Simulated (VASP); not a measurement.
**TaN: single point with PBE**

The system is TaN.

```
CELL_PARAMETERS angstrom
2.91690 0.00000 0.00000
-1.45845 2.52611 0.00000
0.00000 0.00000 5.91423
ATOMIC_POSITIONS crystal
Ta 0.99010 0.98021 0.00000
Ta 0.00990 0.01979 0.50000
N 0.33333 0.66667 0.25000
N 0.66667 0.33333 0.75000
```

This cell differs from its parent crystal: atoms displaced along a vibrational mode.

```
Program             : VASP 6.6.1
Task                : single point
Functional          : PBE
Potentials or basis : VASP PAW PBE potentials, release 64 (Ta_pv, N)
Cutoff              : 520 eV
k mesh              : 15 × 15 × 8
Occupations         : gaussian, width 0.15 eV
Spin                : no spin polarisation
```

- Pressure: 1.2 GPa
- Largest force: 0.667 eV/Å
- Band gap on the k mesh: zero (bands 16 and 17 overlap by 0.95 eV)

Forces on the atoms (eV/Å):
```
Ta   0.000  0.667  0.001
Ta   0.000 -0.667  0.001
N    0.000  0.013 -0.001
N    0.000 -0.013 -0.001
```

Stress tensor (GPa, compression positive):
```
1.04 0.00 0.00
0.00 1.20 0.00
0.00 0.00 1.36
```

Levels at points of the mesh, in eV from the Fermi level:
| k point | band 14 | band 15 | band 16 | band 17 | band 18 | band 19 |
| --- | --- | --- | --- | --- | --- | --- |
| (0.00, 0.00, 0.00) | -2.03 | -2.02 | -0.25 | -0.24 | 0.56 | 0.57 |
| (0.00, 0.00, 0.50) | -3.86 | -0.67 | -0.67 | 0.98 | 0.98 | 0.98 |

Run time: 10 min on 1 thread of Oxide Virtual Turin-like Processor (shared host), peak memory 0.36 GiB.

Caveat: the cell differs from its parent crystal (atoms displaced along a vibrational mode); spin-orbit coupling is left out, which moves the levels of the heavy elements.
